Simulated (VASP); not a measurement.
Input of a VASP 6.6.1 run:

INCAR

```
SYSTEM = RuIBr
PREC = Accurate ; ENCUT = 520
EDIFF = 1E-6 ; ISMEAR = -1
SIGMA = 0.02 ; LREAL = .FALSE.
LASPH = .TRUE. ; NELM = 80
ALGO = Normal ; ISIF = 2
LWAVE = .FALSE. ; LCHARG = .FALSE.
LDIPOL = .TRUE. ; IDIPOL = 3
DIPOL = 0.5 0.5 0.291 ; GGA = CA
NBANDS = 21
```

The input KPOINTS:

```
regular mesh
0
G
  12 12 1
  0 0 0
```

Contents of POSCAR:

```
RuIBr
1.0
    3.6585065885      0.0000000000      0.0000000000
   -1.8292532943      3.1683596455      0.0000000000
    0.0000000000      0.0000000000     30.9649853632
Ru Br I
1 1 1
Direct
    0.3333333333      0.6666666667      0.2850589275
    0.6666666667      0.3333333333      0.3447210345
    0.6666666667      0.3333333333      0.2421726543
```

Potentials or basis: VASP PAW LDA potentials, release 64 (Ru_pv, Br, I).

Launch:

```bash
$ cat potpaw_LDA.64/Ru_pv/POTCAR potpaw_LDA.64/Br/POTCAR potpaw_LDA.64/I/POTCAR > POTCAR
$ mpirun -np 1 vasp_std > vasp.out
```

Task: Predict the band gap on the k mesh.

Result: 0.51 eV (least direct gap 0.57 eV).

Task: Estimate the largest force.

Result: 0.014 eV/Å.

Forces on the atoms (eV/Å):
```
Ru   0.000  0.000 -0.014
Br   0.000  0.000  0.012
I    0.000  0.000  0.002
```

Caveat: spin-orbit coupling is left out, which moves the levels of the heavy elements.

The LDA single point behind this (3 atoms in its input) took 3.4 min of wall time on one MPI rank of Intel Xeon Platinum 8488C (Sapphire Rapids). The host was shared with other jobs.
